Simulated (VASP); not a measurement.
A run of VASP 6.6.1:

INCAR

```
PREC = Accurate
ENCUT = 520
EDIFF = 1E-6
ISMEAR = 0
SIGMA = 0.02
LREAL = False
LASPH = True
NELM = 150
ALGO = Normal
ISIF = 2
LWAVE = False
LCHARG = False
LMAXMIX = 4
LDAU = True
LDAUTYPE = 2
LDAUL = 2 -1
LDAUU = 4 0
LDAUJ = 0 0
LDAUPRINT = 1
GGA = PE
NBANDS = 33
```

The input KPOINTS:

```
regular mesh
0
Gamma
  6 6 10
```

Contents of POSCAR:

```
TiO2
1.0
    4.6055473846      0.0000000000      0.0000000000
    0.0000000000      4.6055473846      0.0000000000
    0.0000000000      0.0000000000      3.0962960811
Ti O
2 4
Direct
    0.5000000000      0.5000000000      0.0000000000
    0.0000000000      0.0000000000      0.5000000000
    0.6941552738      0.6941552738      0.5000000000
    0.8058447262      0.1941552738      0.0000000000
    0.1941552738      0.8058447262      0.0000000000
    0.3058447262      0.3058447262      0.5000000000
```

Potentials or basis: VASP PAW PBE potentials, release 64 (Ti_sv, O).

The run is started by

```bash
$ cat potpaw_PBE.64/Ti_sv/POTCAR potpaw_PBE.64/O/POTCAR > POTCAR
$ mpirun -np 1 vasp_std > vasp.out
```

Hardware: 1 thread of Intel Xeon 8259CL, on a shared host.

Problem. How long does it take, and how much memory?

Solution. Run time: 2.7 min on 1 thread of Intel Xeon 8259CL (shared host), peak memory 0.24 GiB. Counts: scf iterations 16, k points 60.
